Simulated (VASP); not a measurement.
# SiCF2 in VASP: single point with PBE+D3(BJ)

Aim: the single point of SiCF2 with PBE+D3(BJ).

All numbers are computed with VASP 6.6.1; they aren't measurements. Logs are shortened: lines on timing, memory, paths and dates and some standing lists are left out, and cuts for length are marked.

## Step 1: The cell of the first run

The cell holds a slab with vacuum, 4 atoms: a = 3.153 Å, b = 3.153 Å, c = 24.712 Å, α = 90.00°, β = 90.00°, γ = 120.00°.

## Step 2: Single point, PBE+D3(BJ)

Contents of INCAR:

```
ALGO = Normal ; DIPOL = 0.5 0.5 0.257
EDIFF = 1E-6 ; ENCUT = 520
GGA = PE ; GGA_COMPAT = F
IDIPOL = 3 ; ISIF = 2
ISMEAR = 1 ; IVDW = 12
LASPH = T ; LCHARG = F
LDIPOL = T ; LREAL = F
LWAVE = F ; NBANDS = 19
NELM = 120 ; NELMDL = -8
PREC = Accurate ; SIGMA = 0.05
```

Contents of KPOINTS:

```
k-points
0
Gamma
  9 9 1
```

Contents of POSCAR:

```
SiCF2
1.0
    3.1533814623      0.0000000000      0.0000000000
   -1.5766907311      2.7309084542      0.0000000000
    0.0000000000      0.0000000000     24.7119003584
C Si F
1 1 2
Direct
    0.3333333333      0.6666666667      0.2699915163
    0.6666666667      0.3333333333      0.2469162963
    0.3333333333      0.6666666667      0.3280180829
    0.6666666667      0.3333333333      0.1820985005
```

Potentials or basis: VASP PAW PBE potentials, release 64 (C, Si, F).

Command:

```console
$ cat potpaw_PBE.64/C/POTCAR potpaw_PBE.64/Si/POTCAR potpaw_PBE.64/F/POTCAR > POTCAR
$ mpirun -np 1 vasp_std > vasp.out
```

OUTCAR:

```text
EDIFF = 1E-6
   ENCUT = 520
   GGA = PE
   ISIF = 2
   ISMEAR = 1
   IVDW = 12
   LASPH = T
   LREAL = F
   NELM = 120
   NELMDL = -8
   PREC = Accurate
 IVDW          = 12

 ion  position               nearest neighbor table
   1  0.333  0.667  0.270-   3 1.43   2 1.91   2 1.91   2 1.91
   2  0.667  0.333  0.247-   4 1.60   1 1.91   1 1.91   1 1.91
   3  0.333  0.667  0.328-   1 1.43
   4  0.667  0.333  0.182-   2 1.60

  LATTYP: Found a hexagonal cell.
 ALAT       =     3.1533814623
 C/A-ratio  =     7.8366352609

  Lattice vectors:

 A1 = (   3.1533814623,   0.0000000000,   0.0000000000)
 A2 = (  -1.5766907311,   2.7309084542,   0.0000000000)
 A3 = (   0.0000000000,   0.0000000000,  24.7119003584)

Analysis of symmetry for initial positions (statically):
=====================================================================
 Subroutine PRICEL returns:
 Original cell was already a primitive cell.

 Routine SETGRP: Setting up the symmetry group for a
 hexagonal supercell.

 Subroutine GETGRP returns: Found  6 space group operations
 (whereof  6 operations were pure point group operations)
 out of a pool of 24 trial point group operations.

The static configuration has the point symmetry C_3v.

Analysis of symmetry for dynamics (positions and initial velocities):
=====================================================================
 Subroutine PRICEL returns:
 Original cell was already a primitive cell.

 Routine SETGRP: Setting up the symmetry group for a
 hexagonal supercell.

 Subroutine GETGRP returns: Found  6 space group operations
 (whereof  6 operations were pure point group operations)
 out of a pool of 24 trial point group operations.

The dynamic configuration has the point symmetry C_3v.

 Subroutine INISYM returns: Found  6 space group operations
 (whereof  6 operations are pure point group operations),
 and found     1 'primitive' translations

----------------------------------------------------------------------------------------

                                     Primitive cell

  volume of cell :     212.8089

  direct lattice vectors                    reciprocal lattice vectors
     3.153381462  0.000000000  0.000000000     0.317119896  0.183089257  0.000000000
    -1.576690731  2.730908454  0.000000000     0.000000000  0.366178514  0.000000000
     0.000000000  0.000000000 24.711900358     0.000000000  0.000000000  0.040466333

  length of vectors
     3.153381462  3.153381462 24.711900358     0.366178514  0.366178514  0.040466333

  position of ions in fractional coordinates (direct lattice)
[... 80 lines left out ...]
   PSTRESS=    0.0 pullay stress
   NELECT =      22.0000    total number of electrons
   NUPDOWN=      -1.0000    fix difference up-down
   EMIN   =  10.00;   EMAX   =-10.00  energy-range for DOS
   EFERMI =   0.00;   METHOD = LEGACY
   ISMEAR =     1;   SIGMA  =   0.05  broadening in eV -4-tet -1-fermi 0-gaus
   EFERMI_NEDOS =   21; number of points for ismear=-14 and -15
   IALGO  =     38    algorithm
   IMIX   =      4    mixing-type and parameters
     AMIX     =   0.40;   BMIX     =  1.00
     AMIX_MAG =   1.60;   BMIX_MAG =  1.00
  volume/ion in A,a.u.               =      53.20       359.03
  Fermi-wavevector in a.u.,A,eV,Ry     =   0.768338  1.451949  8.032113  0.590344
  Thomas-Fermi vector in A             =   1.869090
   LORBIT       =      0    0 simple, 1 ext, 2 COOP (PROOUT), +10 PAW based schemes
   GGA     = PE    functional components
   LHFCALC =     F    Hartree Fock is set to
   AEXX    =    0.0000 exact exchange contribution
   IVDW    =    12    specifies the selected vdW correction
   LEPSILON=     F    determine dielectric tensor
   LRPA    =     F    only Hartree local field effects (RPA)
 non-spin polarized calculation
 Methfessel and Paxton  Order N= 1 SIGMA  =   0.05
  energy-cutoff  :      520.00
  volume of cell :      212.81
 maximum number of plane-waves:      5758
 NGX is ok and might be reduce to    24
   NGX = 11   NGY = 11   NGZ = 91

 dipolmoment           0.000000      0.000000      0.000007 electrons x Angstroem

 number of electron      21.9999987 magnetization

 dipolmoment           0.000000      0.000000     -0.004226 electrons x Angstroem

 Free energy of the ion-electron system (eV)
  ---------------------------------------------------
  ext. energy  EPLUGINS =         0.00000000
  ---------------------------------------------------
  free energy    TOTEN  =       -23.48187109 eV

  energy without entropy =      -23.48194267  energy(sigma->0) =      -23.48189495

 E-fermi :  -5.3034     XC(G=0):  -2.5173

 val. band max:       -5.3454881405   @ k =   0.0000   0.0000   0.0000
 cond. band min:      -3.4202952819   @ k =   0.0000   0.0000   0.0000
 fundamental gap:      1.9251928586
 Fermi energy:        -5.3033941392

 k-point     1 :       0.0000    0.0000    0.0000
  band No.  band energies     occupation
      1     -29.5796      2.00000
      2     -29.4049      2.00000
      3     -18.3635      2.00000
      4     -12.7722      2.00000
      5     -10.7985      2.00000
      6      -9.7191      2.00000
[... 241 lines left out ...]
      6     -11.5786      2.00000
[... 11 lines left out ...]
     18       7.6369      0.00000
     19       7.8090      0.00000

------------------------ aborting loop because EDIFF is reached ----------------------------------------

 vacuum level on the upper side and lower side of the slab       (xc-potential included)        -0.276        -0.188

 Edisp (eV)   -0.36810

 E8    (eV) :    -0.1324

  FORCE on cell =-STRESS in cart. coord.  units (eV):
  Direction    XX          YY          ZZ          XY          YZ          ZX
  --------------------------------------------------------------------------------------
  -------------------------------------------------------------------------------------
  Total      -0.08422    -0.08422     0.67422    -0.00000    -0.00000    -0.00000
  in kB      -0.63405    -0.63405     5.07598    -0.00000    -0.00000    -0.00000
  external pressure =        1.27 kB  Pullay stress =        0.00 kB

 VOLUME and BASIS-vectors are now :
 -----------------------------------------------------------------------------
  energy-cutoff  :      520.00
  volume of cell :      212.81
      direct lattice vectors                 reciprocal lattice vectors
     3.153381462  0.000000000  0.000000000     0.317119896  0.183089257  0.000000000
    -1.576690731  2.730908454  0.000000000     0.000000000  0.366178514  0.000000000
     0.000000000  0.000000000 24.711900358     0.000000000  0.000000000  0.040466333

 POSITION                                       TOTAL-FORCE (eV/Angst)
 -----------------------------------------------------------------------------------
     -0.00000      1.82061      6.67200         0.000000      0.000000     -0.267979
      1.57669      0.91030      6.10177         0.000000      0.000000      0.208541
     -0.00000      1.82061      8.10595        -0.000000      0.000000      0.284428
      1.57669      0.91030      4.50000        -0.000000     -0.000000     -0.224990
 -----------------------------------------------------------------------------------
    total drift:                               -0.000000     -0.000000      0.000003

  FREE ENERGIE OF THE ION-ELECTRON SYSTEM (eV)
  ---------------------------------------------------
  free  energy   TOTEN  =       -23.8499662383 eV

  energy  without entropy=      -23.8500378183  energy(sigma->0) =      -23.84999010

 vacuum level on the upper side and lower side of the slab         2.016         2.110
```

Run time: 58 s. Hardware: 1 thread of Intel Xeon (Emerald Rapids), shared host; peak memory 0.34 GiB.

Results:

* Free energy: -23.8500 eV
* Largest force: 0.284 eV/Å
* Band gap on the k mesh: 1.93 eV
* Dispersion energy per atom: -0.092 eV

Forces on the atoms (eV/Å):
```
C    0.000  0.000 -0.268
Si   0.000  0.000  0.209
F    0.000  0.000  0.284
F    0.000  0.000 -0.225
```
